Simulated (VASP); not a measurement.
# MnRu (P-6m2) in VASP: a series of runs, part 2 of 2

VASP 6.6.1. Earlier steps stand in the parts before.

### Step 3. Vibrations by perturbation theory, LDA

This run uses another cell than the first one, of 11.71 Å³/atom.

INCAR

```
PREC = Accurate
ENCUT = 500
EDIFF = 1E-8
ISMEAR = -1
SIGMA = 0.05
LREAL = False
LASPH = True
NELM = 120
ALGO = Normal
ISIF = 2
LWAVE = False
LCHARG = False
NBANDS = 20
IBRION = 8
NSW = 1
GGA_COMPAT = False
```

KPOINTS

```
regular mesh
0
Gamma
  12 12 8
```

POSCAR

```
MnRu
1.0
    2.5931440258      0.0000000000      0.0000000000
   -1.2965720129      2.2457286020      0.0000000000
    0.0000000000      0.0000000000      4.0219974368
Mn Ru
1 1
Direct
    0.6666666667      0.3333333333      0.5000000000
    0.3333333333      0.6666666667      0.0000000000
```

Potentials or basis: VASP PAW LDA potentials, release 64 (Mn_pv, Ru_pv).

Command:

```
$ cat potpaw_LDA.64/Mn_pv/POTCAR potpaw_LDA.64/Ru_pv/POTCAR > POTCAR
$ mpirun -np 1 vasp_std > vasp.out
```

OUTCAR:

```text
PREC = Accurate
   ENCUT = 500
   EDIFF = 1E-8
   ISMEAR = -1
   LREAL = False
   LASPH = True
   NELM = 120
   ISIF = 2
   IBRION = 8
   NSW = 1

 ion  position               nearest neighbor table
   1  0.667  0.333  0.500-   2 2.51   2 2.51   2 2.51   2 2.51   2 2.51   2 2.51
   2  0.333  0.667  0.000-   1 2.51   1 2.51   1 2.51   1 2.51   1 2.51   1 2.51

  LATTYP: Found a hexagonal cell.
 ALAT       =     2.5931440258
 C/A-ratio  =     1.5510119750

  Lattice vectors:

 A1 = (   2.5931440258,   0.0000000000,   0.0000000000)
 A2 = (  -1.2965720129,   2.2457286020,   0.0000000000)
 A3 = (   0.0000000000,   0.0000000000,   4.0219974368)

Analysis of symmetry for initial positions (statically):
=====================================================================
 Subroutine PRICEL returns:
 Original cell was already a primitive cell.

 Routine SETGRP: Setting up the symmetry group for a
 hexagonal supercell.

 Subroutine GETGRP returns: Found 12 space group operations
 (whereof 12 operations were pure point group operations)
 out of a pool of 24 trial point group operations.

The static configuration has the point symmetry D_3h.

Analysis of symmetry for dynamics (positions and initial velocities):
=====================================================================
 Subroutine PRICEL returns:
 Original cell was already a primitive cell.

 Routine SETGRP: Setting up the symmetry group for a
 hexagonal supercell.

 Subroutine GETGRP returns: Found 12 space group operations
 (whereof 12 operations were pure point group operations)
 out of a pool of 24 trial point group operations.

The dynamic configuration has the point symmetry D_3h.

 Subroutine INISYM returns: Found 12 space group operations
 (whereof 12 operations are pure point group operations),
 and found     1 'primitive' translations

----------------------------------------------------------------------------------------

                                     Primitive cell

  volume of cell :      23.4221

  direct lattice vectors                    reciprocal lattice vectors
     2.593144026  0.000000000  0.000000000     0.385632263  0.222644891  0.000000000
    -1.296572013  2.245728602  0.000000000     0.000000000  0.445289782  0.000000000
     0.000000000  0.000000000  4.021997437     0.000000000  0.000000000  0.248632680

  length of vectors
     2.593144026  2.593144026  4.021997437     0.445289782  0.445289782  0.248632680

  position of ions in fractional coordinates (direct lattice)
     0.666666667  0.333333333  0.500000000
     0.333333333  0.666666667  0.000000000

  ion indices of the primitive-cell ions
   primitive index   ion index
[... 122 lines left out ...]
  energy without entropy =      -20.77653361  energy(sigma->0) =      -20.78480132

 E-fermi :  12.2221     XC(G=0): -14.5963

 val. band max:       12.2180821565   @ k =   0.0833   0.0833   0.2500
 cond. band min:      12.2412855797   @ k =   0.0833  -0.0000   0.2500
 fundamental gap:      0.0232034232
 Fermi energy:        12.2221439333

 k-point     1 :       0.0000    0.0000    0.0000
  band No.  band energies     occupation
      1     -35.4615      2.00000
      2     -35.1002      2.00000
      3     -35.1002      2.00000
      4     -30.5355      2.00000
      5     -30.0172      2.00000
      6     -30.0172      2.00000
[... 541 lines left out ...]
     19      22.2590      0.00000
     20      23.5085      0.00000

 [... further k-points ...]

------------------------ aborting loop because EDIFF is reached ----------------------------------------

  FORCE on cell =-STRESS in cart. coord.  units (eV):
  Direction    XX          YY          ZZ          XY          YZ          ZX
  --------------------------------------------------------------------------------------
  -------------------------------------------------------------------------------------
  Total        0.1198830      0.1198830      0.0922480      0.0000000      0.0000000      0.0000000
  in kB        8.2005406      8.2005406      6.3101786      0.0000000      0.0000000      0.0000000
  external PRESSURE =       7.5704199 kB  Pullay stress =       0.0000000 kB

 VOLUME and BASIS-vectors are now :
 -----------------------------------------------------------------------------
  energy-cutoff  :      500.00
  volume of cell :       23.42
      direct lattice vectors                 reciprocal lattice vectors
     2.593144026  0.000000000  0.000000000     0.385632263  0.222644891  0.000000000
    -1.296572013  2.245728602  0.000000000     0.000000000  0.445289782  0.000000000
     0.000000000  0.000000000  4.021997437     0.000000000  0.000000000  0.248632680

 POSITION                                       TOTAL-FORCE (eV/Angst)
 -----------------------------------------------------------------------------------
      1.29657      0.74858      2.01100        -0.000000      0.000000      0.000000
     -0.00000      1.49715      0.00000         0.000000      0.000000      0.000000
 -----------------------------------------------------------------------------------
    total drift:                                0.000000     -0.000000      0.000000

  FREE ENERGIE OF THE ION-ELECTRON SYSTEM (eV)
  ---------------------------------------------------
  free  energy   TOTEN  =       -20.7930690266 eV

  energy  without entropy=      -20.7765336099  energy(sigma->0) =      -20.78480132

[... ionic steps 2 to 3 ...]

--------------------------------------- Ionic step        4  -------------------------------------------

------------------------ aborting loop because EDIFF is reached ----------------------------------------
[... 11 lines left out ...]
[... ionic steps 8 to 8 ...]

--------------------------------------- Ionic step        9  -------------------------------------------

 Free energy of the ion-electron system (eV)
  ---------------------------------------------------
  ---------------------------------------------------
  free energy    TOTEN  =        -0.73331702 eV

  energy without entropy =       -0.73331701

------------------------ aborting loop because EDIFF is reached ----------------------------------------

 INTERNAL STRAIN TENSOR  FOR ION    2  DIRECTION 3   (eV/Angst):
 -----------------------------------------------------------------------------
    -0.04943  0.00000 -0.00000
     0.00000 -0.04943  0.00000
    -0.00000  0.00000  0.10157

 INTERNAL STRAIN TENSOR FOR ION    2 for displacements in x,y,z  (eV/Angst):
          X           Y           Z          XY          YZ          ZX
  --------------------------------------------------------------------------------
  x     0.00000    -0.00000     0.00000    -3.35965     0.00000     0.00000
  y    -3.35965     3.35965     0.00000     0.00000     0.00000     0.00000
  z     0.00000     0.00000     0.00000     0.00000     0.00000     0.00000

 SECOND DERIVATIVES (NOT SYMMETRIZED)
 ------------------------------------
               1X          1Y          1Z          2X          2Y          2Z
  1X    -5.024451   -0.000000    0.000000    5.024451    0.000000    0.000000
  1Y     0.000000   -5.024451    0.000000    0.000000    5.024451    0.000000
  1Z    -0.000000   -0.000000   -9.112424    0.000000    0.000000    9.112424
  2X     5.041935    0.000000    0.000000   -5.041935   -0.000000    0.000000
  2Y     0.000000    5.041935    0.000000    0.000000   -5.041935    0.000000
  2Z    -0.000000    0.000000    9.097736    0.000000    0.000000   -9.097736

 Eigenvectors and eigenvalues of the dynamical matrix
 ----------------------------------------------------

   1 f  =    7.908066 THz    49.687846 2PiTHz  263.784699 cm-1    32.705120 meV
             X         Y         Z           dx          dy          dz
      1.296572  0.748576  2.010999    -0.000000    0.000000    0.805121
     -0.000000  1.497152  0.000000     0.000000    0.000000   -0.593111
[... 21 lines left out ...]
   6 f/i=    0.004878 THz     0.030651 2PiTHz    0.162722 cm-1     0.020175 meV
             X         Y         Z           dx          dy          dz
      1.296572  0.748576  2.010999     0.000000   -0.594089    0.000000
     -0.000000  1.497152  0.000000    -0.000000   -0.804399    0.000000

--------------------------------------------------------------------------------------------------------

 ELASTIC MODULI CONTR FROM IONIC RELAXATION (kBar)
 Direction    XX          YY          ZZ          XY          YZ          ZX
 --------------------------------------------------------------------------------
 XX        -154.4032    154.4032      0.0000      0.0000      0.0000      0.0000
 YY         154.4032   -154.4032      0.0000     -0.0000     -0.0000      0.0000
 ZZ           0.0000      0.0000      0.0000      0.0000      0.0000      0.0000
 XY           0.0000     -0.0000      0.0000   -154.4032      0.0000      0.0000
 YZ           0.0000     -0.0000      0.0000      0.0000     -0.0000      0.0000
 ZX           0.0000      0.0000      0.0000      0.0000      0.0000      0.0000
 --------------------------------------------------------------------------------
```

stdout:

```text
POSCAR found type information on POSCAR MnRu
 POSCAR found :  2 types and       2 ions
 scaLAPACK will be used
 LDA part: xc-table for (Slater(with rela. corr.)+CA(PZ))
 , standard interpolation
 POSCAR, INCAR and KPOINTS ok, starting setup
 FFT: planning ... GRIDC
 FFT: planning ... GRID_SOFT
 FFT: planning ... GRID
 WAVECAR not read
 entering main loop
 Linear response reoptimize wavefunctions to high precision
 Linear response DOF=           4
 Linear response progress:
 first order change of Fermi-energy  -0.55135E-04
 force on displaced ion       1 direction 1 :  -5.024   0.007   0.000
 Linear response progress:
 first order change of Fermi-energy  -0.11869E-02
 force on displaced ion       1 direction 3 :  -0.000   0.000  -9.112
 Linear response progress:
 first order change of Fermi-energy   0.58689E-04
 force on displaced ion       2 direction 1 :  -5.042   0.008   0.000
 Linear response progress:
 first order change of Fermi-energy   0.16619E-02
 force on displaced ion       2 direction 3 :   0.000  -0.000  -9.098
 Linear response finished
```

Wall time 9.4 min (1 thread of AMD EPYC 9R45 (Zen 5), shared host); peak memory 0.39 GiB.

What came out:

```yaml
Highest_phonon_frequency_at_Γ: 264 cm⁻¹
```

Phonon frequencies in cm⁻¹ (negative: imaginary):
| q point | frequencies |
| --- | --- |
| (0.000, 0.000, 0.000) | 0 0 0 196 196 264 |

Caveat: the run has no spin polarisation.

### Step 4. Vibrations by perturbation theory, LDA (12.06 Å³/atom)

This run uses another cell than the first one, of 12.06 Å³/atom.

INCAR

```
PREC = Accurate
ENCUT = 500
EDIFF = 1E-8
ISMEAR = -1
SIGMA = 0.05
LREAL = F
LASPH = T
NELM = 120
ALGO = Normal
ISIF = 2
LWAVE = F
LCHARG = F
NBANDS = 20
IBRION = 8
NSW = 1
GGA_COMPAT = F
```

KPOINTS is that of step 3.

POSCAR

```
MnRu
1.0
    2.6188203890      0.0000000000      0.0000000000
   -1.3094101945      2.2679649848      0.0000000000
    0.0000000000      0.0000000000      4.0618217836
Mn Ru
1 1
Direct
    0.6666666667      0.3333333333      0.5000000000
    0.3333333333      0.6666666667      0.0000000000
```

Potentials or basis: VASP PAW LDA potentials, release 64 (Mn_pv, Ru_pv).

Command:

```
$ cat potpaw_LDA.64/Mn_pv/POTCAR potpaw_LDA.64/Ru_pv/POTCAR > POTCAR
$ mpirun -np 1 vasp_std > vasp.out
```

OUTCAR:

```text
PREC = Accurate
   ENCUT = 500
   EDIFF = 1E-8
   ISMEAR = -1
   LREAL = F
   LASPH = T
   NELM = 120
   ISIF = 2
   IBRION = 8
   NSW = 1

 ion  position               nearest neighbor table
   1  0.667  0.333  0.500-   2 2.53   2 2.53   2 2.53   2 2.53   2 2.53   2 2.53
   2  0.333  0.667  0.000-   1 2.53   1 2.53   1 2.53   1 2.53   1 2.53   1 2.53

  LATTYP: Found a hexagonal cell.
 ALAT       =     2.6188203890
 C/A-ratio  =     1.5510119750

  Lattice vectors:
[... 818 lines left out ...]
               1X          1Y          1Z          2X          2Y          2Z
  1X    -4.594725    0.000000    0.000000    4.594725    0.000000    0.000000
  1Y     0.000000   -4.594725    0.000000    0.000000    4.594725    0.000000
  1Z     0.000000    0.000000   -7.405560   -0.000000    0.000000    7.405560
  2X     4.564569    0.000000    0.000000   -4.564569    0.000000    0.000000
  2Y     0.000000    4.564569    0.000000    0.000000   -4.564569    0.000000
  2Z     0.000000    0.000000    7.392892    0.000000    0.000000   -7.392892

 Eigenvectors and eigenvalues of the dynamical matrix
 ----------------------------------------------------

   1 f  =    7.128937 THz    44.792430 2PiTHz  237.795728 cm-1    29.482899 meV
             X         Y         Z           dx          dy          dz
      1.309410  0.755988  2.030911     0.000000    0.000000    0.805135
     -0.000000  1.511977  0.000000     0.000000    0.000000   -0.593092
[... 21 lines left out ...]
   6 f/i=    0.008815 THz     0.055384 2PiTHz    0.294022 cm-1     0.036454 meV
             X         Y         Z           dx          dy          dz
      1.309410  0.755988  2.030911    -0.312413    0.503037    0.000000
     -0.000000  1.511977  0.000000    -0.425141    0.684548    0.000000

--------------------------------------------------------------------------------------------------------

 ELASTIC MODULI CONTR FROM IONIC RELAXATION (kBar)
 Direction    XX          YY          ZZ          XY          YZ          ZX
 --------------------------------------------------------------------------------
 XX        -119.4761    119.4761      0.0000     -0.0000      0.0000      0.0000
 YY         119.4761   -119.4761      0.0000      0.0000      0.0000      0.0000
 ZZ           0.0000      0.0000      0.0000      0.0000      0.0000      0.0000
 XY          -0.0000      0.0000      0.0000   -119.4761      0.0000      0.0000
 YZ           0.0000      0.0000      0.0000      0.0000      0.0000      0.0000
 ZX           0.0000      0.0000      0.0000      0.0000      0.0000      0.0000
 --------------------------------------------------------------------------------
```

OSZICAR:

```text
N       E                     dE             d eps       ncg     rms          rms(c)
DAV:   1     0.270198467452E+03    0.27020E+03   -0.15775E+04  3800   0.164E+03
DAV:   2    -0.149958001115E+02   -0.28519E+03   -0.27572E+03  3836   0.463E+02
DAV:   3    -0.235079554438E+02   -0.85122E+01   -0.84256E+01  4188   0.927E+01
DAV:   4    -0.235967025776E+02   -0.88747E-01   -0.88627E-01  4588   0.913E+00
[... 104 lines left out ...]
RMM:  17    -0.732199226856E+00   -0.12918E-07   -0.39345E-07  9814   0.391E-05    0.107E-06
RMM:  18    -0.732199244279E+00   -0.17424E-07   -0.28968E-07  8602   0.272E-05    0.893E-07
RMM:  19    -0.732199273291E+00   -0.29012E-07   -0.19338E-07  9399   0.205E-05    0.183E-07
RMM:  20    -0.732199267991E+00    0.53004E-08   -0.15752E-07  5890   0.133E-05    0.514E-07
RMM:  21    -0.732199275762E+00   -0.77717E-08   -0.98968E-08  5539   0.949E-06    0.366E-07
 Linear response finished
```

Run time: 8.7 min. Hardware: 1 thread of AMD EPYC 9R45 (Zen 5), shared host; peak memory 0.4 GiB.

Results:

```yaml
Highest_phonon_frequency_at_Γ: 238 cm⁻¹
```

Phonon frequencies in cm⁻¹ (negative: imaginary):
```
              q point        frequencies
(0.000, 0.000, 0.000)  0 0 0 187 187 238
```

Caveat: the cell stands under pressure or tension, which shifts response properties; the run has no spin polarisation. Spin polarisation is off, so any magnetic state and its effect on volume and gap are missing.
